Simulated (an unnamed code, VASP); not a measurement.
**One calculation of MgO, two programs**

```xyz
2
Lattice="0.0000 2.1050 2.1050 2.1050 0.0000 2.1050 2.1050 2.1050 0.0000" Properties=species:S:1:pos:R:3 pbc="T T T"
Mg    0.0000    0.0000    0.0000
O     2.1050    2.1050    2.1050
```

Alike in both runs: task single point; functional PBE; k mesh 10 × 10 × 10; no spin polarisation.

|  | VASP | unnamed code |
| --- | --- | --- |
| version | VASP 6.6.1 | unnamed code |
| potentials or method | VASP PAW PBE potentials, release 64 (Mg_sv, O) | scalar-relativistic, plane waves, PAW |
| plane-wave cutoff (eV) | 840 | 700 |
| occupations | gaussian, width 0.01 eV | fixed |
| valence electrons in the cell | 16 | 16 |

|  | VASP | unnamed code | unnamed code less VASP |
| --- | --- | --- | --- |
| gap on the k mesh at the Fermi level (eV) | 4.75 | 4.76 | +0.003 |
| least direct gap on the mesh (eV) | 4.75 | 4.76 | +0.003 |
| pressure (GPa) | 5.0 | 5.0 | -0.08 |

Time and hardware:

- unnamed code: 0.94 s of wall time on 1 thread of an Intel Xeon at 2.3 GHz, started by `dft run input.yaml --threads 1 --pin off --max-ram 2867MiB --backend cpu --events-out ev --progress --plain --runs-dir out`.

Each run was timed once on a host shared with other jobs, which can slow it. A time includes anything else that the run computed. The unnamed code was a development build.
